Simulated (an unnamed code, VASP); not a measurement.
This is a calculation of AlCo3 for the unnamed code.

The input input.yaml:

```yaml
crystal:
  lattice:
    - [3.6450628203, 0.0, 0.0]
    - [0.0, 3.6450628203, 0.0]
    - [0.0, 0.0, 3.6450628203]
  atoms:
    - { symbol: Co, position: [0.0, 0.5, 0.5], spin: 2.0 }
    - { symbol: Co, position: [0.5, 0.0, 0.5], spin: 2.0 }
    - { symbol: Co, position: [0.5, 0.5, 0.0], spin: 2.0 }
    - { symbol: Al, position: [0.0, 0.0, 0.0] }
kpoints:
  mp_grid: { grid: [8, 8, 8] }
scf:
  occupations: { method: fermi_dirac, width: 0.05 }
hamiltonian:
  xc: pbesol
  pseudopotentials: { kind: all_electron, lapw: { basis_error: 0.001 } }
magnetization:
  spin_polarized: true
output:
  forces: true
  stress: true
  eigenvalues: true
```

Potentials or basis: all-electron LAPW, scalar-relativistic.

Command:

```sh
$ dft run input.yaml --threads 4 --pin off --max-ram 12288MiB --backend cpu --events-out ev --progress --plain --runs-dir out
```

Question: Translate it to VASP 6.6.1. Potentials there: VASP PAW PBE potentials, release 64 (Co, Al).

Answer: As run (the cutoff follows the program's own potentials):

INCAR

```
SYSTEM = AlCo3
  ALGO = Fast
  EDIFF = 1E-6
  ENCUT = 520
  GGA = PS
  ISIF = 2
  ISMEAR = -1
  ISPIN = 2
  LASPH = .True.
  LCHARG = .False.
  LMAXMIX = 4
  LORBIT = 11
  LREAL = .False.
  LWAVE = .False.
  MAGMOM = 2 2 2 0
  NBANDS = 27
  NELM = 150
  PREC = Accurate
  SIGMA = 0.05
```

KPOINTS

```
k-points
0
Gamma
  8 8 8
  0 0 0
```

Contents of POSCAR:

```
AlCo3
1.0
    3.6450628203      0.0000000000      0.0000000000
    0.0000000000      3.6450628203      0.0000000000
    0.0000000000      0.0000000000      3.6450628203
Co Al
3 1
Direct
    0.0000000000      0.5000000000      0.5000000000
    0.5000000000      0.0000000000      0.5000000000
    0.5000000000      0.5000000000      0.0000000000
    0.0000000000      0.0000000000      0.0000000000
```

Potentials or basis: VASP PAW PBE potentials, release 64 (Co, Al).

The run is started by

```bash
$ cat potpaw_PBE.64/Co/POTCAR potpaw_PBE.64/Al/POTCAR > POTCAR
$ mpirun -np 1 vasp_std > vasp.out
```

Both were run:

|  | VASP | unnamed code | unnamed code less VASP |
| --- | --- | --- | --- |
| gap on the k mesh at the Fermi level (eV) | none | none | - |
| pressure (GPa) | -16.5 | -16.4 | +0.12 |
| net moment per atom (μB) | 0.98 | 0.98 | +0.006 |
| size of the moment on the site where the two differ most (μB) | 0.04 | 0.09 | +0.048 |

VASP's potentials were made for PBE, not for PBEsol. Site moments also hang on the region over which each program counts them. A gap of «none» marks a metal or a gap that the smearing closes. The unnamed code ran all-electron here, and VASP with PAW potentials.

How long it took:

|  | unnamed code | VASP |
| --- | --- | --- |
| wall time | 19 s | not given |
| run on | 4 threads | 1 core |
| processor | Arm Neoverse V1 | AMD EPYC 7R43 (Zen 3) |
| launch command | `dft run input.yaml --threads 4 --pin off --max-ram 12288MiB --backend cpu --events-out ev --progress --plain --runs-dir out` | `mpirun -np 1 vasp_std > vasp.out` |

Each time is that of a single run on a shared host, so it is rough. A run may also have computed things that aren't shown. The unnamed code was a development build.
